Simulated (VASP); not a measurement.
A run of VASP 6.6.1 is set up as follows.

File POSCAR:

```
SrTiO3
1.0
   -2.7634523506      2.7634523506      3.9308763576
    2.7634523506     -2.7634523506      3.9308763576
    2.7634523506      2.7634523506     -3.9308763576
Sr Ti O
2 2 6
Direct
    0.7500000000      0.2500000000      0.5000000000
    0.2500000000      0.7500000000      0.5000000000
    0.0000000000      0.0000000000      0.0000000000
    0.5000000000      0.5000000000      0.0000000000
    0.2500000000      0.2500000000      0.0000000000
    0.7500000000      0.7500000000      0.0000000000
    0.7263191147      0.2263191147      0.9526382294
    0.2263191147      0.2736808853      0.5000000000
    0.2736808853      0.7736808853      0.0473617706
    0.7736808853      0.7263191147      0.5000000000
```

The input INCAR.step1:

```
SYSTEM = SrTiO3
PREC = Accurate ; ENCUT = 660
ISMEAR = 0 ; SIGMA = 0.02
LREAL = .FALSE. ; LASPH = .TRUE.
NELM = 200 ; LMAXMIX = 4
LDAU = .TRUE. ; LDAUTYPE = 2
LDAUL = -1 2 -1 ; LDAUU = 0 4 0
LDAUJ = 0 0 0 ; NBANDS = 51
GGA = PE ; ALGO = Normal
EDIFF = 1E-5 ; LWAVE = .TRUE.
LCHARG = .FALSE. ; GGA_COMPAT = .FALSE.
```

File INCAR.step2:

```
SYSTEM = SrTiO3
PREC = Accurate ; ENCUT = 660
EDIFF = 1E-6 ; ISMEAR = 0
SIGMA = 0.02 ; LREAL = .FALSE.
LASPH = .TRUE. ; NELM = 200
ALGO = Normal ; ISIF = 2
LWAVE = .FALSE. ; LCHARG = .FALSE.
LMAXMIX = 4 ; LDAU = .TRUE.
LDAUTYPE = 2 ; LDAUL = -1 2 -1
LDAUU = 0 4 0 ; LDAUJ = 0 0 0
LDAUPRINT = 1 ; METAGGA = R2SCAN
LMIXTAU = .TRUE. ; NBANDS = 51
ISTART = 1 ; GGA_COMPAT = .FALSE.
```

File KPOINTS:

```
regular mesh
0
G
  6 6 6
  0 0 0
```

Potentials or basis: VASP PAW PBE potentials, release 64 (Sr_sv, Ti_sv, O).

Command:

```bash
$ cat potpaw_PBE.64/Sr_sv/POTCAR potpaw_PBE.64/Ti_sv/POTCAR potpaw_PBE.64/O/POTCAR > POTCAR
$ cp INCAR.step1 INCAR
$ mpirun -np 1 vasp_std > vasp.out
$ cp INCAR.step2 INCAR
$ mpirun -np 1 vasp_std > vasp.out
```

Task: Predict the largest force.

Result: 0.017 eV/Å.

Task: Predict the band gap on the k mesh.

Result: 2.92 eV.

Task: What does it give for the pressure?

Result: 2.9 GPa.

Forces on the atoms (eV/Å):
```
Sr   0.000  0.000  0.000
Sr   0.000  0.000  0.000
Ti   0.000  0.000  0.000
Ti   0.000  0.000  0.000
O    0.000  0.000  0.000
O    0.000  0.000  0.000
O   -0.012 -0.012  0.000
O    0.012 -0.012  0.000
O    0.012  0.012  0.000
O   -0.012  0.012  0.000
```

Caveat: the PAW data sets were made with another functional, which shifts forces and pressure a little. A k mesh can miss the band edges.

The r2SCAN+U single point behind this (10 atoms in its input) took 30 min (wall time) on one MPI rank of AMD EPYC (Zen 3). The host was shared with other jobs, which can slow a run.
